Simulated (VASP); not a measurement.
Write the native input for VASP 6.6.1 that does the following.

```
Task                   : relaxation of cell and atoms
Functional             : PBE
Potentials or basis    : VASP PAW PBE potentials, release 64 (Hf_pv, Ta_pv)
Cutoff                 : 600 eV
k mesh                 : 4 × 4 × 6
Occupations            : gaussian, width 0.1 eV
Spin                   : no spin polarisation
Dipole correction      : no
Further INCAR settings : ALGO = Fast; EDIFF = 1e-06; IBRION = 2; EDIFFG = -0.04; NSW = 90; ISIF = 3
```

The structure of HfTa lies in POSCAR:

```
HfTa
1.0
    2.5475320282     -5.2970885597      0.0000000000
    2.5475320282      5.2970885597      0.0000000000
    0.0000000000      0.0000000000      3.0866641356
Hf Ta
2 2
Direct
    0.6225819309      0.3774180691      0.7500000000
    0.3774180691      0.6225819309      0.2500000000
    0.8918873765      0.1081126235      0.7500000000
    0.1081126235      0.8918873765      0.2500000000
```

One way to write it, as run:

INCAR

```
SYSTEM = HfTa
PREC = Accurate ; ENCUT = 600
EDIFF = 1E-6 ; ISMEAR = 0
SIGMA = 0.1 ; LREAL = .FALSE.
LASPH = .TRUE. ; NELM = 100
ALGO = Fast ; ISIF = 3
LWAVE = .FALSE. ; LCHARG = .FALSE.
GGA = PE ; IBRION = 2
NSW = 90 ; EDIFFG = -0.04
```

KPOINTS

```
regular mesh
0
G
  4 4 6
  0 0 0
```

Potentials or basis: VASP PAW PBE potentials, release 64 (Hf_pv, Ta_pv).

Run with:

```sh
$ cat potpaw_PBE.64/Hf_pv/POTCAR potpaw_PBE.64/Ta_pv/POTCAR > POTCAR
$ mpirun -np 1 vasp_std > vasp.out
```

It gave:

```
Relaxed volume                        : 20.95 Å³/atom
Relaxed cell                          : a = 5.809 Å, b = 5.809 Å, c = 3.165 Å, α = 90.00°, β = 90.00°, γ = 128.34°
Space group after relaxing (to 0.1 Å) : Cmcm (No. 63)
Energy gained by relaxing             : 3.9 meV/atom
Ionic steps                           : 12
Pressure after relaxing               : 0.0 GPa
Largest force after relaxing          : 0.031 eV/Å
Band gap on the k mesh                : zero (bands 21 and 22 overlap by 1.21 eV)
```

Caveat: spin-orbit coupling is left out, which moves the levels of the heavy elements.

Wall time 30 min on 1 thread of AMD EPYC 7R13 (shared host), peak memory 0.25 GiB.
